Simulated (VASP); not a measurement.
Here is a VASP 6.6.1 calculation.

Contents of INCAR:

```
ALGO = Normal
EDIFF = 1E-6
ENCUT = 520
GGA = PS
ISIF = 2
ISMEAR = 0
ISPIN = 2
LASPH = True
LCHARG = False
LORBIT = 11
LREAL = False
LWAVE = False
MAGMOM = -0.07 -0.28 0.14 -0.03
NBANDS = 22
NELM = 150
PREC = Accurate
SIGMA = 0.1
```

The input KPOINTS:

```
k-points
0
Gamma
  8 8 6
```

The input POSCAR:

```
P
1.0
    1.6366841122     -5.4283585144      0.0000000000
    1.6366841122      5.4283585144      0.0000000000
    0.0000000000      0.0000000000      4.5131404726
P
4
Direct
    0.9041431300      0.0958568700      0.5888151700
    0.0958568700      0.9041431300      0.4111848300
    0.5958568700      0.4041431300      0.0888151700
    0.4041431300      0.5958568700      0.9111848300
```

Potentials or basis: VASP PAW PBE potentials, release 64 (P).

Run with:

```sh
$ cat potpaw_PBE.64/P/POTCAR > POTCAR
$ mpirun -np 1 vasp_std > vasp.out
```

Q: Estimate the band gap on the k mesh.

A: 0.01 eV.

Q: Estimate the pressure.

A: 0.9 GPa.

Forces in eV/Å, atoms in the order of the input:
```
P    0.000  0.239 -0.375
P    0.000 -0.239  0.375
P    0.000 -0.239 -0.375
P    0.000  0.239  0.375
```

Caveat: the PAW data sets were made with another functional, which shifts forces and pressure a little. A k mesh can miss the band edges.

Run time: the PBEsol single point behind this (4 atoms in its input) took 3 min of wall time on one MPI rank of Intel Xeon 6975P-C (Granite Rapids). The host was shared with other jobs, which can slow a run.
